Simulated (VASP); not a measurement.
TmTaSe4:

```
CELL_PARAMETERS angstrom
4.56874 0.00000 0.00000
0.00000 4.56874 0.00000
0.00000 0.00000 6.46763
ATOMIC_POSITIONS crystal
Tm 0.00000 0.00000 0.00000
Ta 0.50000 0.50000 0.50000
Se 0.50000 0.00000 0.74647
Se 0.00000 0.50000 0.25353
Se 0.50000 0.00000 0.25353
Se 0.00000 0.50000 0.74647
```

The cell was built from a structure type or drawn by symmetry, and may not be a known phase.

- Program: VASP 6.6.1
- Task: relaxation of cell and atoms
- Functional: PBE
- Potentials or basis: VASP PAW PBE potentials, release 64 (Tm_3, Ta_pv, Se), 4f in core
- Cutoff: 500 eV
- k mesh: 4 × 4 × 4
- Occupations: gaussian, width 0.1 eV
- Spin: no spin polarisation

At the start: pressure 4.8 GPa; volume 22.50 Å³/atom.

Problem. How do energy, volume and symmetry change on relaxing?

Solution. Over 6 steps the energy falls by 43.4 meV/atom and the volume is 23.75 Å³/atom (+5.5 %); space group P4/mmm (No. 123, to 0.1 Å) before and after.

Step by step:
```
step  energy change (eV)  largest force (eV/Å)  pressure (GPa)  volume (Å³)
   1              0.0000                0.9614            4.81       135.00
   2             -0.1499                0.4004           -3.49       148.64
   3             -0.1894                0.5579           -1.20       144.12
   4             -0.2466                0.2044           -0.33       142.74
   5             -0.2552                0.0019            0.22       141.99
   6             -0.2605                0.0002           -0.04       142.47
```

Final structure:
```
Tm Ta Se
1.0
     4.63490    0.00000    0.00000
     0.00000    4.63490    0.00000
     0.00000    0.00000    6.63203
Tm Ta Se
1 1 4
Direct
  0.00000 0.00000 0.00000
  0.50000 0.50000 0.50000
  0.50000 0.00000 0.73327
  0.00000 0.50000 0.26673
  0.50000 0.00000 0.26673
  0.00000 0.50000 0.73327
```

Caveat: the run has no spin polarisation.

The PBE cell relaxation behind this (6 atoms in its input) took 2.5 min of wall time on one MPI rank of Intel Xeon 6975P-C (Granite Rapids). Command: `mpirun -np 1 vasp_std > vasp.out`. The host was shared with other jobs, which can slow a run.
